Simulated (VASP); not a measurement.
# In2S (P6/mmm) in VASP: relaxation of cell and atoms with PBE

Aim: the relaxation of cell and atoms of In2S with PBE.

Program: VASP 6.6.1. These are calculated values, not measurements. Logs are shortened: lines on timing, memory, paths and dates and some standing lists are left out, and cuts for length are marked.

**1. The cell of the first run**

The structure is hexagonal, space group P6/mmm (No. 191). Conventional cell: a = 4.455 Å, b = 4.455 Å, c = 4.965 Å, α = 90.00°, β = 90.00°, γ = 120.00°. Within 3.4 Å of In (site symmetry -6m2) lie 3 In at 2.57 Å. S (site symmetry 6/mmm) has 12 In at 3.57 Å and 6 S at 4.46 Å within 4.7 Å.

The cell was generated, and may not be a known phase.

**2. Relaxation of cell and atoms, PBE**

The input, INCAR:

```
PREC = Accurate
ENCUT = 500
EDIFF = 1E-7
ISMEAR = 0
SIGMA = 0.15
LREAL = F
LASPH = T
NELM = 120
ALGO = Normal
ISIF = 3
LWAVE = F
LCHARG = F
GGA = PE
IBRION = 2
NSW = 36
EDIFFG = -0.08
GGA_COMPAT = F
NELMIN = 4
```

The input, KPOINTS:

```
regular mesh
0
Gamma
  4 4 3
```

The input, POSCAR:

```
In2S
1.0
    4.4550215400      0.0000000000      0.0000000000
   -2.2275107700      3.8581618300      0.0000000000
    0.0000000000      0.0000000000      4.9645378200
In S
2 1
Direct
    0.3333333300      0.6666666700      0.5000000000
    0.6666666700      0.3333333300      0.5000000000
    0.0000000000      0.0000000000      0.0000000000
```

Potentials or basis: VASP PAW PBE potentials, release 64 (In_d, S).

The run is started by

```console
$ cat potpaw_PBE.64/In_d/POTCAR potpaw_PBE.64/S/POTCAR > POTCAR
$ mpirun -np 1 vasp_std > vasp.out
```

OUTCAR:

```text
PREC = Accurate
   ENCUT = 500
   EDIFF = 1E-7
   ISMEAR = 0
   LREAL = F
   LASPH = T
   NELM = 120
   ISIF = 3
   GGA = PE
   IBRION = 2
   NSW = 36
   EDIFFG = -0.08
   NELMIN = 4

 ion  position               nearest neighbor table
   1  0.333  0.667  0.500-   2 2.57   2 2.57   2 2.57
   2  0.667  0.333  0.500-   1 2.57   1 2.57   1 2.57
   3  0.000  0.000  0.000-

  LATTYP: Found a hexagonal cell.
 ALAT       =     4.4550215400
 C/A-ratio  =     1.1143689824

  Lattice vectors:

 A1 = (   4.4550215400,   0.0000000000,   0.0000000000)
 A2 = (  -2.2275107700,   3.8581618300,   0.0000000000)
 A3 = (   0.0000000000,   0.0000000000,   4.9645378200)

Analysis of symmetry for initial positions (statically):
=====================================================================
 Subroutine PRICEL returns:
 Original cell was already a primitive cell.

 Routine SETGRP: Setting up the symmetry group for a
 hexagonal supercell.

 Subroutine GETGRP returns: Found 24 space group operations
 (whereof 24 operations were pure point group operations)
 out of a pool of 24 trial point group operations.

The static configuration has the point symmetry D_6h.

Analysis of symmetry for dynamics (positions and initial velocities):
=====================================================================
 Subroutine PRICEL returns:
 Original cell was already a primitive cell.

 Routine SETGRP: Setting up the symmetry group for a
 hexagonal supercell.

 Subroutine GETGRP returns: Found 24 space group operations
 (whereof 24 operations were pure point group operations)
 out of a pool of 24 trial point group operations.

The dynamic configuration has the point symmetry D_6h.

 Subroutine INISYM returns: Found 24 space group operations
 (whereof 24 operations are pure point group operations),
 and found     1 'primitive' translations

----------------------------------------------------------------------------------------

                                     Primitive cell

  volume of cell :      85.3314

  direct lattice vectors                    reciprocal lattice vectors
     4.455021540  0.000000000  0.000000000     0.224465806  0.129595393  0.000000000
    -2.227510770  3.858161830  0.000000000     0.000000000  0.259190787  0.000000000
     0.000000000  0.000000000  4.964537820     0.000000000  0.000000000  0.201428620

  length of vectors
     4.455021540  4.455021542  4.964537820     0.259190787  0.259190787  0.201428620

  position of ions in fractional coordinates (direct lattice)
     0.333333330  0.666666670  0.500000000
     0.666666670  0.333333330  0.500000000
     0.000000000  0.000000000  0.000000000

  ion indices of the primitive-cell ions
   primitive index   ion index
                 1           1
                 2           2
                 3           3

----------------------------------------------------------------------------------------

 KPOINTS: regular mesh

Automatic generation of k-mesh.
 Grid dimensions read from file:
 generate k-points for:    4    4    3

 Generating k-lattice:

  Cartesian coordinates                     Fractional coordinates (reciprocal lattice)
     0.056116451  0.032398848  0.000000000     0.250000000  0.000000000  0.000000000
     0.000000000  0.064797697  0.000000000     0.000000000  0.250000000  0.000000000
     0.000000000  0.000000000  0.067142873     0.000000000  0.000000000  0.333333333

  Length of vectors
     0.064797697  0.064797697  0.067142873

  Shift w.r.t. Gamma in fractional coordinates (k-lattice)
     0.000000000  0.000000000  0.000000000

 Subroutine IBZKPT returns following result:
 ===========================================

 Found      8 irreducible k-points:

 Following reciprocal coordinates:
            Coordinates               Weight
  0.000000  0.000000  0.000000      1.000000
  0.250000 -0.000000  0.000000      6.000000
  0.500000 -0.000000  0.000000      3.000000
  0.250000  0.250000  0.000000      6.000000
  0.000000  0.000000  0.333333      2.000000
  0.250000 -0.000000  0.333333     12.000000
  0.500000 -0.000000  0.333333      6.000000
  0.250000  0.250000  0.333333     12.000000
   k-points           NKPTS =      8   k-points in BZ     NKDIM =      8   number of bands    NBANDS=     20
   number of dos      NEDOS =    301   number of ions     NIONS =      3
   total plane-waves  NPLWV =  36864
   dimension x,y,z NGX =    32 NGY =   32 NGZ =   36
   dimension x,y,z NGXF=    64 NGYF=   64 NGZF=   72
   ions per type =               2   1
   NGX,Y,Z   is equivalent  to a cutoff of  11.94, 11.94, 12.06 a.u.
   NGXF,Y,Z  is equivalent  to a cutoff of  23.88, 23.88, 24.11 a.u.
 SYSTEM =  unknown system
   PREC   = accura    normal or accurate (medium, high low for compatibility)
   ISTART =      0    job   : 0-new  1-cont  2-samecut
   ICHARG =      2    charge: 1-file 2-atom 10-const
   ISPIN  =      1    spin polarized calculation?
   LNONCOLLINEAR =      F non collinear calculations
   LSORBIT =      F    spin-orbit coupling
   LASPH  =      T    aspherical Exc in radial PAW
   ENCUT  =  500.0 eV  36.75 Ry    6.06 a.u.   8.12  8.12  9.05*2*pi/ulx,y,z
   NELM   =    120;   NELMIN=  4; NELMDL= -5     # of ELM steps
   EDIFF  = 0.1E-06   stopping-criterion for ELM
   LREAL  =      F    real-space projection
   EDIFFG = -.8E-01   stopping-criterion for IOM
   NSW    =     36    number of steps for IOM
   IBRION =      2    ionic relax: 0-MD 1-quasi-New 2-CG
   NFREE  =      1    steps in history (QN), initial steepest desc. (CG)
   ISIF   =      3    stress and relaxation
   ISYM   =      2    0-nonsym 1-usesym 2-fastsym
   POTIM  = 0.5000    time-step for ionic-motion
   TEBEG  =    0.0;   TEEND  =   0.0 temperature during run
   PSTRESS=    0.0 pullay stress
   NELECT =      32.0000    total number of electrons
   NUPDOWN=      -1.0000    fix difference up-down
   EMIN   =  10.00;   EMAX   =-10.00  energy-range for DOS
   EFERMI =   0.00;   METHOD = LEGACY
   ISMEAR =     0;   SIGMA  =   0.15  broadening in eV -4-tet -1-fermi 0-gaus
   EFERMI_NEDOS =   21; number of points for ismear=-14 and -15
   IALGO  =     38    algorithm
   IMIX   =      4    mixing-type and parameters
     AMIX     =   0.40;   BMIX     =  1.00
     AMIX_MAG =   1.60;   BMIX_MAG =  1.00
  volume/ion in A,a.u.               =      28.44       191.95
  Fermi-wavevector in a.u.,A,eV,Ry     =   1.180561  2.230937 18.962773  1.393724
  Thomas-Fermi vector in A             =   2.316851
   LORBIT       =      0    0 simple, 1 ext, 2 COOP (PROOUT), +10 PAW based schemes
   GGA     = PE    functional components
   LHFCALC =     F    Hartree Fock is set to
   AEXX    =    0.0000 exact exchange contribution
   IVDW    =     0    specifies the selected vdW correction
   LEPSILON=     F    determine dielectric tensor
   LRPA    =     F    only Hartree local field effects (RPA)
 conjugate gradient relaxation of ions
 non-spin polarized calculation
 Gauss-broadening in eV      SIGMA  =   0.15
  energy-cutoff  :      500.00
  volume of cell :       85.33
 maximum number of plane-waves:      2183
   NGX = 17   NGY = 17   NGZ = 19

--------------------------------------- Ionic step        1  -------------------------------------------

 number of electron      32.0000000 magnetization

 Free energy of the ion-electron system (eV)
  ---------------------------------------------------
  ext. energy  EPLUGINS =         0.00000000
  ---------------------------------------------------
  free energy    TOTEN  =        -7.60118094 eV

  energy without entropy =       -7.58834489  energy(sigma->0) =       -7.59476292

------------------------ aborting loop because EDIFF is reached ----------------------------------------

  FORCE on cell =-STRESS in cart. coord.  units (eV):
  Direction    XX          YY          ZZ          XY          YZ          ZX
  --------------------------------------------------------------------------------------
  -------------------------------------------------------------------------------------
  Total        6.7023483      6.7023483     -5.2552494      0.0000000     -0.0000000      0.0000000
  in kB      125.8428370    125.8428371    -98.6722069      0.0000000     -0.0000000      0.0000000
  external PRESSURE =      51.0044891 kB  Pullay stress =       0.0000000 kB
[... 92 lines left out ...]
  FREE ENERGIE OF THE ION-ELECTRON SYSTEM (eV)
  ---------------------------------------------------
  free  energy   TOTEN  =        -8.5067748742 eV

  energy  without entropy=       -8.4908656716  energy(sigma->0) =       -8.49882027

 E-fermi :   4.7997     XC(G=0):  -9.1005

 val. band max:        4.5178901641   @ k =   0.0000   0.0000   0.0000
 cond. band min:       4.8780171586   @ k =   0.5000  -0.0000   0.3333
 fundamental gap:      0.3601269946
 Fermi energy:         4.7997122813

 k-point     1 :       0.0000    0.0000    0.0000
  band No.  band energies     occupation
      1     -10.4699      2.00000
      2     -10.3830      2.00000
      3     -10.3830      2.00000
      4     -10.3114      2.00000
      5     -10.3114      2.00000
      6     -10.1214      2.00000
[... 12 lines left out ...]
     19       7.9498      0.00000
[... 145 lines left out ...]
      4     -10.3683      2.00000
      5     -10.2497      2.00000
      6     -10.1499      2.00000
[... 12 lines left out ...]
     19       7.0676      0.00000
     20       9.2282      0.00000

 E-fermi :   7.7654     XC(G=0): -10.3945

 val. band max:        7.6223134037   @ k =   0.5000  -0.0000   0.0000
 cond. band min:       7.8895952764   @ k =   0.0000   0.0000   0.3333
 fundamental gap:      0.2672818727
 Fermi energy:         7.7653935248

 k-point     1 :       0.0000    0.0000    0.0000
  band No.  band energies     occupation
      1      -7.8685      2.00000
      2      -7.6420      2.00000
      3      -7.6420      2.00000
      4      -7.5075      2.00000
      5      -7.5075      2.00000
      6      -7.4115      2.00000
[... 12 lines left out ...]
     19      13.5360      0.00000
[... 145 lines left out ...]
      4      -7.6735      2.00000
      5      -7.5329      2.00000
      6      -7.4114      2.00000
[... 12 lines left out ...]
     19      10.0468      0.00000
     20      13.0056      0.00000

[... ionic steps 4 to 7 ...]

--------------------------------------- Ionic step        8  -------------------------------------------

 number of electron      31.9999985 magnetization

------------------------ aborting loop because EDIFF is reached ----------------------------------------

  FORCE on cell =-STRESS in cart. coord.  units (eV):
  Direction    XX          YY          ZZ          XY          YZ          ZX
  --------------------------------------------------------------------------------------
  -------------------------------------------------------------------------------------
  Total        0.3070495      0.3070495     -0.0372945      0.0000000     -0.0000000     -0.0000000
  in kB        6.2749126      6.2749126     -0.7621564      0.0000000     -0.0000000     -0.0000000
  external PRESSURE =       3.9292230 kB  Pullay stress =       0.0000000 kB
[... 59 lines left out ...]
  energy  without entropy=       -8.8921187249  energy(sigma->0) =       -8.89259358

--------------------------------------- Ionic step       10  -------------------------------------------

 number of electron      31.9999982 magnetization

 Free energy of the ion-electron system (eV)
  ---------------------------------------------------
  ext. energy  EPLUGINS =         0.00000000
  ---------------------------------------------------
  free energy    TOTEN  =        -8.89458199 eV

  energy without entropy =       -8.89381107  energy(sigma->0) =       -8.89419653

 E-fermi :   5.9105     XC(G=0):  -9.6435

 val. band max:        5.6532023299   @ k =   0.5000  -0.0000   0.0000
 cond. band min:       6.1557218249   @ k =   0.0000   0.0000   0.3333
 fundamental gap:      0.5025194950
 Fermi energy:         5.9104796751

 k-point     1 :       0.0000    0.0000    0.0000
  band No.  band energies     occupation
      1      -9.3753      2.00000
      2      -9.2520      2.00000
      3      -9.2520      2.00000
      4      -9.1682      2.00000
      5      -9.1682      2.00000
      6      -8.9899      2.00000
[... 12 lines left out ...]
     19      10.0881      0.00000
[... 190 lines left out ...]
  FREE ENERGIE OF THE ION-ELECTRON SYSTEM (eV)
  ---------------------------------------------------
  free  energy   TOTEN  =        -8.8945819939 eV

  energy  without entropy=       -8.8938110674  energy(sigma->0) =       -8.89419653

 reached required accuracy - stopping structural energy minimisation
```

Wall time 68 s (1 thread of Intel Xeon 8481C, shared host); peak memory 0.19 GiB.

What came out:

```yaml
Free_energy: -8.8946 eV
Relaxed_volume: 26.42 Å³/atom
Relaxed_cell: a = 4.928 Å, b = 4.928 Å, c = 3.769 Å, α = 90.00°, β = 90.00°, γ = 120.00°
Space_group_after_relaxing_to_0.1_Å: P6/mmm (No. 191)
Energy_gained_by_relaxing: 431.1 meV/atom
Ionic_steps: 10
Pressure_after_relaxing: -0.1 GPa
Band_gap_on_the_k_mesh: zero (bands 16 and 17 overlap by 0.53 eV)
```

Step by step:
| step | energy change (eV) | largest force (eV/Å) | pressure (GPa) | volume (Å³) |
| --- | --- | --- | --- | --- |
| 1 | 0.0000 | 0.0000 | 5.10 | 85.33 |
| 2 | -0.8932 | 0.0000 | -3.25 | 95.87 |
| 3 | -0.9056 | 0.0000 | -3.44 | 96.78 |
| 4 | -1.1498 | 0.0000 | -2.25 | 88.54 |
| 5 | -1.2750 | 0.0000 | -0.66 | 81.56 |
| 6 | -0.9921 | 0.0000 | 6.81 | 68.04 |
| 7 | -1.2902 | 0.0000 | 0.01 | 79.44 |
| 8 | -1.2921 | 0.0000 | 0.39 | 78.40 |
| 9 | -1.2919 | 0.0000 | 0.26 | 78.76 |
| 10 | -1.2934 | 0.0000 | -0.14 | 79.25 |

Final structure:
```xyz
3
Lattice="4.9276 0.0000 0.0000 -2.4638 4.2674 0.0000 0.0000 0.0000 3.7687" Properties=species:S:1:pos:R:3 pbc="T T T"
In    0.0000    2.8449    1.8844
In    2.4638    1.4225    1.8844
S    -2.4638    4.2674    0.0000
```

Caveat: the k points lie up to 0.56 Å⁻¹ apart in the final cell, too coarse for converged energies and pressures of a metal; a cell axis changed by over 15 % at a fixed basis, so the end point is rough; spin-orbit coupling is left out, which moves the levels of the heavy elements.

The gap in the log of VASP goes by the Fermi energy; the results here count the filled bands.